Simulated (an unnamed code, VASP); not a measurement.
# Two plane-wave programs on Ti

The input POSCAR:

```
Ti
1.0
   -1.5999750000      1.5999750000      1.6820250000
    1.5999750000     -1.5999750000      1.6820250000
    1.5999750000      1.5999750000     -1.6820250000
Ti
1
Direct
    0.0000000000      0.0000000000      0.0000000000
```

INCAR.step1

```
SYSTEM = Ti
  ALGO = Normal
  EDIFF = 1E-4
  ENCUT = 520
  GGA = PE
  ISMEAR = 0
  LASPH = .True.
  LCHARG = .False.
  LREAL = .False.
  LWAVE = .True.
  NBANDS = 12
  NELM = 100
  PREC = Accurate
  SIGMA = 0.15
```

File INCAR.step2:

```
SYSTEM = Ti
  ALGO = Normal
  EDIFF = 1E-6
  ENCUT = 520
  ISIF = 2
  ISMEAR = 0
  ISTART = 1
  LASPH = .True.
  LCHARG = .True.
  LELF = .True.
  LMIXTAU = .True.
  LREAL = .False.
  LVHAR = .True.
  LWAVE = .False.
  METAGGA = R2SCAN
  NBANDS = 12
  NELM = 100
  PREC = Accurate
  SIGMA = 0.15
```

File KPOINTS:

```
k-points
0
Gamma
  20 20 20
  0 0 0
```

Input for the unnamed code:

```yaml
crystal:
  lattice:
    - [-1.599975, 1.599975, 1.682025]
    - [1.599975, -1.599975, 1.682025]
    - [1.599975, 1.599975, -1.682025]
  atoms:
    - { symbol: Ti, position: [0.0, 0.0, 0.0] }
basis:
  ecutwfc: 500
kpoints:
  mp_grid: { grid: [20, 20, 20] }
hamiltonian:
  xc: r2scan
scf:
  occupations: { method: gaussian, width: 0.15 }
output:
  forces: true
  stress: true
  eigenvalues: true
```

Change from the starting cell: strain -0.025 along x and y, +0.025 along z, atoms carried along.

Alike in both runs: task single point; functional r2SCAN; k mesh 20 × 20 × 20; occupations gaussian, width 0.15 eV; no spin polarisation.

|  | VASP | unnamed code |
| --- | --- | --- |
| version | VASP 6.6.1 | unnamed code |
| potentials or method | VASP PAW PBE potentials, release 64 (Ti_sv) | scalar-relativistic, plane waves, PAW |
| plane-wave cutoff (eV) | 520 | 500 |
| valence electrons in the cell | 12 | 12 |

|  | VASP | unnamed code | unnamed code less VASP |
| --- | --- | --- | --- |
| gap on the k mesh at the Fermi level (eV) | none | none | - |
| pressure (GPa) | 0.3 | 0.0 | -0.30 |
| traceless stress, the component that is largest in VASP (GPa) | 1.13 | 1.12 | -0.015 |

VASP's potentials were made for PBE, not for r2SCAN. A gap of «none» marks a metal or a gap that the smearing closes.

Run times:

|  | unnamed code | VASP |
| --- | --- | --- |
| wall time | 35 s | not given |
| run on | 1 thread | 1 core |
| processor | Intel Xeon at 2.5 GHz (Skylake/Cascade Lake) | AMD EPYC 9R45 (Zen 5) |
| launch command | `dft run input.yaml --threads 1 --pin off --max-ram 2560MiB --backend cpu --events-out ev --progress --plain --runs-dir out` | `mpirun -np 1 vasp_std > vasp.out` |

Each run was timed once on a host shared with other jobs, which can slow it. A time includes anything else that the run computed. The unnamed code was a development build. These times show the scale of the cost.
